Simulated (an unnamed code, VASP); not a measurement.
**One calculation of TiSn2Te3, two programs**

```
Ti Sn Te
1.0
     4.75004    0.00000    0.00000
    -2.37502    4.11365    0.00000
     0.00000    0.00000   10.20587
Ti Sn Te
1 2 3
Direct
  0.00000 0.00000 0.00000
  0.33333 0.66667 0.00000
  0.66667 0.33333 0.00000
  0.33333 0.66667 0.50000
  0.66667 0.33333 0.50000
  0.00000 0.00000 0.50000
```

Alike in both runs: task relaxation of cell and atoms; functional PBE; k mesh 6 × 6 × 2; occupations gaussian, width 0.1 eV; no spin polarisation.

```csv
,VASP,unnamed code
version,VASP 6.6.1,unnamed code
potentials or method,"VASP PAW PBE potentials, release 64 (Ti_sv, Sn_d, Te)","scalar-relativistic, plane waves, PAW"
plane-wave cutoff (eV),600,420
valence electrons in the cell,58,88
```

The unnamed code gave:

| Quantity | Value |
| --- | --- |
| gap on the k mesh at the Fermi level, each at its own relaxed structure (eV) | none |
| relaxed volume (Å³/atom) | 27.71 |
| relaxed length of the cell vector where the two differ most in proportion (Å) | 6.399 |

Problem. What did VASP give for the same quantities?

Solution. gap on the k mesh at the Fermi level, each at its own relaxed structure (eV): none; relaxed volume (Å³/atom): 27.65; relaxed length of the cell vector where the two differ most in proportion (Å): 6.391.

A gap of «none» marks a metal or a gap that the smearing closes. VASP's potentials hold 58 valence electrons a cell and the unnamed code's 88, so a difference there can come from the potentials and not from the codes.

Neither program's run includes spin-orbit coupling. Noted on VASP's run: the volume moved by over 15 %.

How long it took:

|  | VASP | unnamed code |
| --- | --- | --- |
| wall time | not given | 59 s |
| run on | 1 core | 1 thread |
| processor | Intel Xeon Platinum 8488C (Sapphire Rapids) | AMD EPYC 9R45 (Zen 5) |
| launch command | `mpirun -np 1 vasp_std > vasp.out` | `dft run input.yaml --threads 1 --pin off --max-ram 2560MiB --backend cpu --events-out ev --progress --plain --runs-dir out` |

Each run was timed once on a host shared with other jobs, which can slow it. The unnamed code's time covers its whole relaxation, of 14 steps. The unnamed code was a development build. These times show the scale of the cost.
